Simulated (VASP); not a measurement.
ZrWSe3, 5 atoms in the cell. It takes space group P6mm (No. 183, hexagonal). Conventional cell: a = 5.661 Å, b = 5.661 Å, c = 5.673 Å, α = 90.00°, β = 90.00°, γ = 120.00°. Zr (site symmetry 6mm) has 1 W at 2.22 Å within 2.9 Å. W (site symmetry 6mm) has 1 Zr at 2.22 Å and 6 Se at 2.90 Å within 3.0 Å. Within 3.7 Å of Se (site symmetry 2mm) lie 4 Se at 2.83 Å and 2 W at 2.90 Å and 2 Zr at 3.24 Å. The cell was generated, and may not be a known phase.

- Program: VASP 6.6.1
- Task: single point
- Functional: PBE
- Potentials or basis: VASP PAW PBE potentials, release 64 (Zr_sv, W_sv, Se)
- Cutoff: 500 eV
- k mesh: 3 × 3 × 2
- Occupations: gaussian, width 0.15 eV
- Spin: no spin polarisation
- Dipole correction: no
- Further INCAR settings: ALGO = Normal; EDIFF = 1e-06; NBANDS = 30

Potentials or basis: VASP PAW PBE potentials, release 64 (Zr_sv, W_sv, Se).

Launch:

```sh
$ cat potpaw_PBE.64/Zr_sv/POTCAR potpaw_PBE.64/W_sv/POTCAR potpaw_PBE.64/Se/POTCAR > POTCAR
$ mpirun -np 1 vasp_std > vasp.out
```

Hardware: 1 thread of Intel(R) Xeon(R) Processor (Emerald Rapids), on a shared host.

Question: How long does it take, and how much memory?

Answer: Run time: 69 s on 1 thread of Intel(R) Xeon(R) Processor (Emerald Rapids), on a shared host, peak memory 0.26 GiB. Counts: scf iterations 17, k points 6.
